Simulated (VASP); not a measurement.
Wanted: the native input for a VASP 6.6.1 run.

```
Task                   : electric field gradients
Functional             : PBE
Potentials or basis    : VASP PAW PBE potentials, release 64 (C)
Cutoff                 : 520 eV
k mesh                 : 20 × 20 × 20
Occupations            : fermi-dirac, width 0.08 eV
Spin                   : no spin polarisation
Dipole correction      : no
Further INCAR settings : ALGO = Normal; EDIFF = 1e-08; NBANDS = 11
```

The structure of C lies in POSCAR:

```
C
1.0
   -0.0356680000      1.7655660000      1.7655660000
    1.7655660000     -0.0356680000      1.7655660000
    1.7655660000      1.7655660000     -0.0356680000
C
2
Direct
    0.5000000000      0.5000000000      0.5000000000
    0.7500000000      0.7500000000      0.7500000000
```

This cell differs from its parent crystal: equal xy, yz and zx shear strains of -2 %.

These files were run (other wordings do the same):

INCAR

```
SYSTEM = C
ALGO = Normal
EDIFF = 1E-8
ENCUT = 520
GGA = PE
ISIF = 2
ISMEAR = -1
LASPH = .True.
LCHARG = .False.
LEFG = .True.
LREAL = .False.
LWAVE = .False.
NBANDS = 11
NELM = 80
PREC = Accurate
SIGMA = 0.08
```

KPOINTS

```
k-points
0
Gamma
  20 20 20
  0 0 0
```

Potentials or basis: VASP PAW PBE potentials, release 64 (C).

The run is started by

```sh
$ cat potpaw_PBE.64/C/POTCAR > POTCAR
$ mpirun -np 1 vasp_std > vasp.out
```

It gave:

```yaml
Pressure: 3.1 GPa
Largest_force: 0.167 eV/Å
Band_gap_on_the_k_mesh: 4.10 eV (least direct gap 5.28 eV)
Largest_electric_field_gradient_by_atom: C -4.5 V/Å²
```

Caveat: the cell differs from its parent crystal (equal xy, yz and zx shear strains of -2 %); the cell stands under pressure; without QUAD_EFG the Cq values of the log hold for a quadrupole moment of 1 mb, not for the nuclei.

Run time: 64 s on 1 thread of Intel(R) Xeon(R) Platinum 8488C (Sapphire Rapids), with other jobs on the host, peak memory 0.18 GiB.
